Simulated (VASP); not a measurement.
Here is a VASP 6.6.1 calculation.

POSCAR

```
CaSe
1.0
    0.0000000000      2.9675306062      2.9675306062
    2.9675306062      0.0000000000      2.9675306062
    2.9675306062      2.9675306062      0.0000000000
Ca Se
1 1
Direct
    0.0000000000      0.0000000000      0.0000000000
    0.5000000000      0.5000000000      0.5000000000
```

Contents of INCAR.step1:

```
SYSTEM = CaSe
ALGO = Normal ; EDIFF = 1E-5
ENCUT = 400 ; GGA = PE
GGA_COMPAT = .FALSE. ; ISIF = 2
ISMEAR = 0 ; LASPH = .TRUE.
LCHARG = .FALSE. ; LORBIT = 11
LORBMOM = .TRUE. ; LREAL = .FALSE.
LSORBIT = .TRUE. ; LWAVE = .TRUE.
MAGMOM = 0 0 0 0 0 0 ; NBANDS = 28
NELM = 200 ; PREC = Accurate
SIGMA = 0.01
```

INCAR.step2

```
SYSTEM = CaSe
ALGO = Normal ; EDIFF = 1E-6
ENCUT = 400 ; GGA = PE
GGA_COMPAT = .FALSE. ; HFSCREEN = 0.2079
ISIF = 2 ; ISMEAR = 0
ISTART = 1 ; LASPH = .TRUE.
LCHARG = .FALSE. ; LHFCALC = .TRUE.
LORBIT = 11 ; LORBMOM = .TRUE.
LREAL = .FALSE. ; LSORBIT = .TRUE.
LWAVE = .FALSE. ; MAGMOM = 0 0 0 0 0 0
NBANDS = 28 ; NELM = 200
PREC = Accurate ; PRECFOCK = Normal
SIGMA = 0.01
```

File KPOINTS:

```
k-points
0
G
  4 4 4
  0 0 0
```

Potentials or basis: VASP PAW PBE potentials, release 64 (Ca_sv, Se).

The run is started by

```sh
$ cat potpaw_PBE.64/Ca_sv/POTCAR potpaw_PBE.64/Se/POTCAR > POTCAR
$ cp INCAR.step1 INCAR
$ mpirun -np 1 vasp_ncl > vasp.out
$ cp INCAR.step2 INCAR
$ mpirun -np 1 vasp_ncl > vasp.out
```

Q: Predict the net moment.

A: 0.00 μB per cell.

Q: What does it give for the pressure?

A: 0.3 GPa.

Moments on the atoms (μB; x, y, z):
```
Ca  0.00 0.00 0.00
Se  0.00 0.00 0.00
```

Caveat: the k points lie up to 0.46 Å⁻¹ apart; the PAW data sets were made with another functional, which shifts forces and pressure a little.

Cost: a run of the HSE06 single point with spin-orbit coupling behind this (2 atoms in its input) took 24 min on one MPI rank of Intel Xeon Platinum 8259CL (Skylake/Cascade Lake). The host was shared with other jobs.
